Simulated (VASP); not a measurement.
# SrMo (P4/mmm) in VASP: further runs

SrMo is run at these levels: PBE; tasks: single point.

Everything below comes from runs of VASP 6.6.1. Logs are shortened: lines on timing, memory, paths and dates and some standing lists are left out, and cuts for length are marked.

## (1) The cell of the first run

The structure is tetragonal, space group P4/mmm (No. 123). The conventional cell has a = 3.355 Å, b = 3.355 Å, c = 4.398 Å, α = 90.00°, β = 90.00°, γ = 90.00°. Sr (site symmetry 4/mmm) has 8 Mo at 3.24 Å and 6 Sr at 3.36 to 4.40 Å within 4.4 Å. Within 4.4 Å of Mo (site symmetry 4/mmm) lie 8 Sr at 3.24 Å and 6 Mo at 3.36 to 4.40 Å.

## (2) Single point, PBE

Contents of INCAR:

```
SYSTEM = SrMo
PREC = Accurate
ENCUT = 520
EDIFF = 1E-7
ISMEAR = 0
SIGMA = 0.1
LREAL = .False.
LASPH = .True.
NELM = 60
ALGO = Normal
ISIF = 2
LWAVE = .False.
LCHARG = .True.
GGA = PE
LELF = .True.
LVHAR = .True.
NBANDS = 19
```

Contents of KPOINTS:

```
Automatic mesh
0
Gamma
  6 6 4
  0 0 0
```

Contents of POSCAR:

```
SrMo
1.0
    3.3554761337      0.0000000000      0.0000000000
    0.0000000000      3.3554761337      0.0000000000
    0.0000000000      0.0000000000      4.3980705039
Sr Mo
1 1
Direct
    0.5000000000      0.5000000000      0.5000000000
    0.0000000000      0.0000000000      0.0000000000
```

Potentials or basis: VASP PAW PBE potentials, release 64 (Sr_sv, Mo_sv).

On the command line:

```bash
> cat potpaw_PBE.64/Sr_sv/POTCAR potpaw_PBE.64/Mo_sv/POTCAR > POTCAR
> mpirun -np 1 vasp_std > vasp.out
```

OUTCAR:

```text
SYSTEM = SrMo
   PREC = Accurate
   ENCUT = 520
   EDIFF = 1E-7
   ISMEAR = 0
   LREAL = .False.
   LASPH = .True.
   NELM = 60
   ISIF = 2
   GGA = PE

 ion  position               nearest neighbor table
   1  0.500  0.500  0.500-   2 3.24   2 3.24   2 3.24   2 3.24   2 3.24   2 3.24   2 3.24   2 3.24

   2  0.000  0.000  0.000-   1 3.24   1 3.24   1 3.24   1 3.24   1 3.24   1 3.24   1 3.24   1 3.24

  LATTYP: Found a simple tetragonal cell.
 ALAT       =     3.3554761337
 C/A-ratio  =     1.3107142857

  Lattice vectors:

 A1 = (   3.3554761337,   0.0000000000,   0.0000000000)
 A2 = (   0.0000000000,   3.3554761337,   0.0000000000)
 A3 = (   0.0000000000,   0.0000000000,   4.3980705039)

Analysis of symmetry for initial positions (statically):
=====================================================================
 Subroutine PRICEL returns:
 Original cell was already a primitive cell.

 Routine SETGRP: Setting up the symmetry group for a
 simple tetragonal supercell.

 Subroutine GETGRP returns: Found 16 space group operations
 (whereof 16 operations were pure point group operations)
 out of a pool of 16 trial point group operations.

The static configuration has the point symmetry D_4h.

Analysis of symmetry for dynamics (positions and initial velocities):
=====================================================================
 Subroutine PRICEL returns:
 Original cell was already a primitive cell.

 Routine SETGRP: Setting up the symmetry group for a
 simple tetragonal supercell.

 Subroutine GETGRP returns: Found 16 space group operations
 (whereof 16 operations were pure point group operations)
 out of a pool of 16 trial point group operations.

The dynamic configuration has the point symmetry D_4h.

 Subroutine INISYM returns: Found 16 space group operations
 (whereof 16 operations are pure point group operations),
 and found     1 'primitive' translations

----------------------------------------------------------------------------------------

                                     Primitive cell

  volume of cell :      49.5188

  direct lattice vectors                    reciprocal lattice vectors
     3.355476134  0.000000000  0.000000000     0.298020299  0.000000000  0.000000000
     0.000000000  3.355476134  0.000000000     0.000000000  0.298020299  0.000000000
     0.000000000  0.000000000  4.398070504     0.000000000  0.000000000  0.227372435

  length of vectors
     3.355476134  3.355476134  4.398070504     0.298020299  0.298020299  0.227372435

  position of ions in fractional coordinates (direct lattice)
     0.500000000  0.500000000  0.500000000
     0.000000000  0.000000000  0.000000000

  ion indices of the primitive-cell ions
   primitive index   ion index
                 1           1
                 2           2

----------------------------------------------------------------------------------------

 KPOINTS: Automatic mesh

Automatic generation of k-mesh.
 Grid dimensions read from file:
 generate k-points for:    6    6    4

 Generating k-lattice:

  Cartesian coordinates                     Fractional coordinates (reciprocal lattice)
     0.049670050  0.000000000  0.000000000     0.166666667  0.000000000  0.000000000
     0.000000000  0.049670050  0.000000000     0.000000000  0.166666667  0.000000000
     0.000000000  0.000000000  0.056843109     0.000000000  0.000000000  0.250000000

  Length of vectors
     0.049670050  0.049670050  0.056843109

  Shift w.r.t. Gamma in fractional coordinates (k-lattice)
     0.000000000  0.000000000  0.000000000

 Subroutine IBZKPT returns following result:
 ===========================================

 Found     30 irreducible k-points:

 Following reciprocal coordinates:
            Coordinates               Weight
  0.000000  0.000000  0.000000      1.000000
  0.166667  0.000000  0.000000      4.000000
  0.333333  0.000000  0.000000      4.000000
  0.500000  0.000000  0.000000      2.000000
  0.166667  0.166667  0.000000      4.000000
  0.333333  0.166667  0.000000      8.000000
[... 16 lines left out ...]
  0.333333  0.000000  0.500000      4.000000
  0.500000  0.000000  0.500000      2.000000
 [... further k-points ...]
   k-points           NKPTS =     30   k-points in BZ     NKDIM =     30   number of bands    NBANDS=     19
   number of dos      NEDOS =    301   number of ions     NIONS =      2
   total plane-waves  NPLWV =  28224
   dimension x,y,z NGX =    28 NGY =   28 NGZ =   36
   dimension x,y,z NGXF=    56 NGYF=   56 NGZF=   72
   ions per type =               1   1
   NGX,Y,Z   is equivalent  to a cutoff of  13.87, 13.87, 13.61 a.u.
   NGXF,Y,Z  is equivalent  to a cutoff of  27.75, 27.75, 27.22 a.u.
 SYSTEM =  SrMo
   PREC   = accura    normal or accurate (medium, high low for compatibility)
   ISTART =      0    job   : 0-new  1-cont  2-samecut
   ICHARG =      2    charge: 1-file 2-atom 10-const
   ISPIN  =      1    spin polarized calculation?
   LNONCOLLINEAR =      F non collinear calculations
   LSORBIT =      F    spin-orbit coupling
   LASPH  =      T    aspherical Exc in radial PAW
   ENCUT  =  520.0 eV  38.22 Ry    6.18 a.u.   6.24  6.24  8.18*2*pi/ulx,y,z
   NELM   =     60;   NELMIN=  2; NELMDL= -5     # of ELM steps
   EDIFF  = 0.1E-06   stopping-criterion for ELM
   LREAL  =      F    real-space projection
   EDIFFG = 0.1E-05   stopping-criterion for IOM
   NSW    =      0    number of steps for IOM
   IBRION =     -1    ionic relax: 0-MD 1-quasi-New 2-CG
   NFREE  =      0    steps in history (QN), initial steepest desc. (CG)
   ISIF   =      2    stress and relaxation
   ISYM   =      2    0-nonsym 1-usesym 2-fastsym
   POTIM  = 0.5000    time-step for ionic-motion
   TEBEG  =    0.0;   TEEND  =   0.0 temperature during run
   PSTRESS=    0.0 pullay stress
   NELECT =      24.0000    total number of electrons
   NUPDOWN=      -1.0000    fix difference up-down
   EMIN   =  10.00;   EMAX   =-10.00  energy-range for DOS
   EFERMI =   0.00;   METHOD = LEGACY
   ISMEAR =     0;   SIGMA  =   0.10  broadening in eV -4-tet -1-fermi 0-gaus
   EFERMI_NEDOS =   21; number of points for ismear=-14 and -15
   IALGO  =     38    algorithm
   IMIX   =      4    mixing-type and parameters
     AMIX     =   0.40;   BMIX     =  1.00
     AMIX_MAG =   1.60;   BMIX_MAG =  1.00
  volume/ion in A,a.u.               =      24.76       167.08
  Fermi-wavevector in a.u.,A,eV,Ry     =   1.285943  2.430080 22.499269  1.653650
  Thomas-Fermi vector in A             =   2.418047
   LORBIT       =      0    0 simple, 1 ext, 2 COOP (PROOUT), +10 PAW based schemes
   GGA     = PE    functional components
   LHFCALC =     F    Hartree Fock is set to
   AEXX    =    0.0000 exact exchange contribution
   IVDW    =     0    specifies the selected vdW correction
   LEPSILON=     F    determine dielectric tensor
   LRPA    =     F    only Hartree local field effects (RPA)
 non-spin polarized calculation
 Gauss-broadening in eV      SIGMA  =   0.10
  energy-cutoff  :      520.00
  volume of cell :       49.52
 maximum number of plane-waves:      1350
 NGX is ok and might be reduce to    28

 number of electron      24.0000001 magnetization

 Free energy of the ion-electron system (eV)
  ---------------------------------------------------
  ext. energy  EPLUGINS =         0.00000000
  ---------------------------------------------------
  free energy    TOTEN  =        -9.30679402 eV

  energy without entropy =       -9.27863706  energy(sigma->0) =       -9.29271554

 E-fermi :   5.5188     XC(G=0): -10.5427

 val. band max:        5.4910916856   @ k =   0.3333   0.0000   0.5000
 cond. band min:       5.5319507236   @ k =   0.3333   0.1667   0.5000
 fundamental gap:      0.0408590380
 Fermi energy:         5.5188224429

 k-point     1 :       0.0000    0.0000    0.0000
  band No.  band energies     occupation
      1     -55.0496      2.00000
      2     -29.1063      2.00000
      3     -29.1063      2.00000
      4     -29.0682      2.00000
      5     -28.9612      2.00000
      6     -11.0004      2.00000
[... 11 lines left out ...]
     18      13.4759      0.00000
     19      13.4759      0.00000

 k-point     2 :       0.1667    0.0000    0.0000
  band No.  band energies     occupation
      1     -55.0475      2.00000
      2     -29.1670      2.00000
      3     -29.1036      2.00000
      4     -29.0646      2.00000
      5     -28.9069      2.00000
      6     -10.9776      2.00000
[... 11 lines left out ...]
     18      12.3744      0.00000
     19      13.2228      0.00000

 k-point     3 :       0.3333    0.0000    0.0000
  band No.  band energies     occupation
      1     -55.0433      2.00000
      2     -29.2554      2.00000
      3     -29.0981      2.00000
      4     -29.0574      2.00000
      5     -28.8304      2.00000
      6     -11.4736      2.00000
[... 11 lines left out ...]
     18      10.8737      0.00000
     19      12.7018      0.00000

 k-point     4 :       0.5000    0.0000    0.0000
  band No.  band energies     occupation
      1     -55.0412      2.00000
      2     -29.2940      2.00000
      3     -29.0954      2.00000
      4     -29.0538      2.00000
      5     -28.7971      2.00000
      6     -11.7150      2.00000
[... 11 lines left out ...]
     18      10.3306      0.00000
     19      12.4316      0.00000

 k-point     5 :       0.1667    0.1667    0.0000
  band No.  band energies     occupation
      1     -55.0454      2.00000
      2     -29.1740      2.00000
      3     -29.1351      2.00000
      4     -29.0611      2.00000
      5     -28.8727      2.00000
      6     -10.9512      2.00000
[... 11 lines left out ...]
     18      11.0096      0.00000
     19      12.8433      0.00000
[... 334 lines left out ...]
      2     -29.2374      2.00000
      3     -29.1057      2.00000
      4     -29.1057      2.00000
      5     -28.7856      2.00000
      6     -11.1772      2.00000
[... 11 lines left out ...]
     18      10.8208      0.00000
     19      10.8208      0.00000

 k-point    22 :       0.1667    0.0000    0.5000
  band No.  band energies     occupation
      1     -55.0473      2.00000
      2     -29.2003      2.00000
      3     -29.1382      2.00000
      4     -29.1030      2.00000
      5     -28.7968      2.00000
      6     -11.1255      2.00000
[... 11 lines left out ...]
     18      10.9319      0.00000
     19      11.5106      0.00000

 k-point    23 :       0.3333    0.0000    0.5000
  band No.  band energies     occupation
      1     -55.0431      2.00000
      2     -29.2028      2.00000
      3     -29.1150      2.00000
      4     -29.0977      2.00000
      5     -28.8298      2.00000
      6     -11.4285      2.00000
[... 11 lines left out ...]
     18      12.3368      0.00000
     19      12.4203      0.00000

 k-point    24 :       0.5000    0.0000    0.5000
  band No.  band energies     occupation
      1     -55.0410      2.00000
      2     -29.2348      2.00000
      3     -29.0950      2.00000
      4     -29.0607      2.00000
      5     -28.8577      2.00000
      6     -11.6562      2.00000
[... 11 lines left out ...]
     18      12.1672      0.00000
     19      13.2733      0.00000

 [... further k-points ...]

------------------------ aborting loop because EDIFF is reached ----------------------------------------

  FORCE on cell =-STRESS in cart. coord.  units (eV):
  Direction    XX          YY          ZZ          XY          YZ          ZX
  --------------------------------------------------------------------------------------
  -------------------------------------------------------------------------------------
  Total       -0.5591441     -0.5591441      2.4155041      0.0000000      0.0000000     -0.0000000
  in kB      -18.0910519    -18.0910519     78.1533982      0.0000000      0.0000000     -0.0000000
  external PRESSURE =      13.9904315 kB  Pullay stress =       0.0000000 kB

 VOLUME and BASIS-vectors are now :
 -----------------------------------------------------------------------------
  energy-cutoff  :      520.00
  volume of cell :       49.52
      direct lattice vectors                 reciprocal lattice vectors
     3.355476134  0.000000000  0.000000000     0.298020299  0.000000000  0.000000000
     0.000000000  3.355476134  0.000000000     0.000000000  0.298020299  0.000000000
     0.000000000  0.000000000  4.398070504     0.000000000  0.000000000  0.227372435

 POSITION                                       TOTAL-FORCE (eV/Angst)
 -----------------------------------------------------------------------------------
      1.67774      1.67774      2.19904         0.000000      0.000000      0.000000
      0.00000      0.00000      0.00000         0.000000      0.000000      0.000000
 -----------------------------------------------------------------------------------
    total drift:                               -0.000000      0.000000      0.000000

  FREE ENERGIE OF THE ION-ELECTRON SYSTEM (eV)
  ---------------------------------------------------
  free  energy   TOTEN  =        -9.3067940199 eV

  energy  without entropy=       -9.2786370631  energy(sigma->0) =       -9.29271554
```

Run time: 40 s. Hardware: 1 thread of Intel Xeon 8259CL, shared host; peak memory 0.19 GiB.

What came out:

```yaml
Free_energy: -9.3068 eV
Pressure: 1.4 GPa
Band_gap_on_the_k_mesh: zero (bands 12 and 13 overlap by 0.76 eV)
```

Caveat: the stress differs along the axes, from -2 to 8 GPa.

## (3) Single point, PBE

This run uses another cell than the first one, of 23.01 Å³/atom.

Contents of INCAR:

```
SYSTEM = SrMo
  ALGO = Fast
  EDIFF = 1E-6
  ENCUT = 520
  GGA = PE
  ISIF = 2
  ISMEAR = 0
  LASPH = .TRUE.
  LCHARG = .FALSE.
  LREAL = .FALSE.
  LWAVE = .FALSE.
  NBANDS = 19
  NELM = 100
  PREC = Accurate
  SIGMA = 0.1
```

Contents of KPOINTS:

```
k-points
0
G
  16 16 12
  0 0 0
```

Contents of POSCAR:

```
SrMo
1.0
    2.9101560963      0.0000000000      0.0000000000
    0.0000000000      2.9101560963      0.0000000000
    0.0000000000      0.0000000000      5.4338761303
Sr Mo
1 1
Direct
    0.5000000000      0.5000000000      0.5000000000
    0.0000000000      0.0000000000      0.0000000000
```

Potentials or basis: VASP PAW PBE potentials, release 64 (Sr_sv, Mo_sv).

On the command line:

```bash
> cat potpaw_PBE.64/Sr_sv/POTCAR potpaw_PBE.64/Mo_sv/POTCAR > POTCAR
> mpirun -np 1 vasp_std > vasp.out
```

It took 5.8 min on 1 thread of Intel Xeon 8259CL, shared host; peak memory 0.39 GiB.

The run converged. Its results:

```yaml
Free_energy: -10.0395 eV
Pressure: 0.4 GPa
Band_gap_on_the_k_mesh: zero (bands 12 and 13 overlap by 1.71 eV)
```

Stress tensor (GPa, compression positive):
```
0.44 0.00 0.00
0.00 0.44 0.00
0.00 0.00 0.35
```

Levels at points of the mesh, in eV from the Fermi level:
| k point | band 9 | band 10 | band 11 | band 12 | band 13 | band 14 | band 15 | band 16 |
| --- | --- | --- | --- | --- | --- | --- | --- | --- |
| (0.00, 0.00, 0.00) | -4.87 | -2.46 | -2.31 | 1.03 | 1.35 | 1.35 | 1.48 | 1.83 |
| (0.50, 0.00, 0.00) | -2.00 | -1.54 | -0.35 | -0.25 | -0.14 | 0.88 | 1.86 | 1.98 |
| (0.50, 0.50, 0.00) | -2.98 | -2.58 | -1.78 | -1.78 | 2.59 | 4.11 | 4.59 | 4.59 |
| (0.00, 0.00, 0.50) | -3.79 | -2.25 | -2.24 | -0.74 | 0.84 | 1.47 | 1.54 | 1.54 |
| (0.50, 0.00, 0.50) | -2.75 | -2.41 | -1.21 | 0.82 | 1.54 | 1.73 | 2.02 | 3.05 |
| (0.50, 0.50, 0.50) | -2.67 | -1.81 | -0.93 | -0.93 | 0.54 | 1.37 | 1.37 | 4.11 |

## (4) Single point, PBE

This run uses another cell than the first one, of 23.02 Å³/atom.

Contents of INCAR:

```
SYSTEM = SrMo
ALGO     = Fast           ! electronic algorithm
EDIFF    = 1E-7           ! SCF threshold, eV
ENCUT    = 520            ! plane-wave cutoff, eV
GGA      = PE             ! functional
ISIF     = 2              ! what is computed and relaxed
ISMEAR   = 0              ! smearing method
LASPH    = .TRUE.         ! aspherical terms in the spheres
LCHARG   = .FALSE.        ! write CHGCAR
LREAL    = .FALSE.        ! projectors in reciprocal space
LWAVE    = .FALSE.        ! write WAVECAR
NBANDS   = 19             ! bands
NELM     = 80             ! most SCF steps
PREC     = Accurate       ! precision mode
SIGMA    = 0.1            ! smearing width, eV
```

Contents of KPOINTS:

```
k-points
0
G
  18 18 10
  0 0 0
```

Contents of POSCAR:

```
SrMo
1.0
    2.9130043033      0.0000000000      0.0000000000
    0.0000000000      2.9130043033      0.0000000000
    0.0000000000      0.0000000000      5.4253338358
Sr Mo
1 1
Direct
    0.5000000000      0.5000000000      0.5000000000
    0.0000000000      0.0000000000      0.0000000000
```

On the command line:

```bash
> cat potpaw_PBE.64/Sr_sv/POTCAR potpaw_PBE.64/Mo_sv/POTCAR > POTCAR
> mpirun -np 1 vasp_std > vasp.out
```

It took 8.4 min on 1 thread of Intel Xeon 8259CL, shared host; peak memory 0.4 GiB.

Results (log left out):

* Free energy: -10.0403 eV
* Pressure: 0.4 GPa
* Band gap on the k mesh: zero (bands 12 and 13 overlap by 1.77 eV)

Levels at points of the mesh, in eV from the Fermi level:
| k point | band 9 | band 10 | band 11 | band 12 | band 13 | band 14 | band 15 | band 16 |
| --- | --- | --- | --- | --- | --- | --- | --- | --- |
| (0.00, 0.00, 0.00) | -4.84 | -2.43 | -2.26 | 1.05 | 1.37 | 1.37 | 1.51 | 1.86 |
| (0.50, 0.00, 0.00) | -1.95 | -1.50 | -0.34 | -0.23 | -0.12 | 0.92 | 1.88 | 1.99 |
| (0.50, 0.50, 0.00) | -2.93 | -2.57 | -1.76 | -1.76 | 2.62 | 4.14 | 4.62 | 4.62 |
| (0.00, 0.00, 0.50) | -3.74 | -2.24 | -2.18 | -0.71 | 0.85 | 1.51 | 1.56 | 1.56 |
| (0.50, 0.00, 0.50) | -2.73 | -2.38 | -1.17 | 0.86 | 1.57 | 1.74 | 2.04 | 3.06 |
| (0.50, 0.50, 0.50) | -2.61 | -1.79 | -0.90 | -0.90 | 0.55 | 1.38 | 1.38 | 4.14 |

## (5) Summary

| cell | k mesh | gap on the mesh (eV) | pressure (GPa) |
| --- | --- | --- | --- |
| a = 3.355, b = 3.355, c = 4.398 Å, 2 atoms | 6 × 6 × 4 | none | 1.4 |
| a = 2.910, b = 2.910, c = 5.434 Å, 2 atoms | 16 × 16 × 12 | none | 0.4 |
| a = 2.913, b = 2.913, c = 5.425 Å, 2 atoms | 18 × 18 × 10 | none | 0.4 |

Alike in all rows: task single point; level PBE; potentials or basis VASP PAW PBE potentials, release 64 (Sr_sv, Mo_sv); no spin polarisation; cutoff (eV) 520; smearing gaussian 0.1 eV.

Caveats: the stress differs along the axes, from -2 to 8 GPa (at least some runs).

Absolute energies hang on the potentials; compare differences alone.

The gap in the log of VASP goes by the Fermi energy; the results here count the filled bands.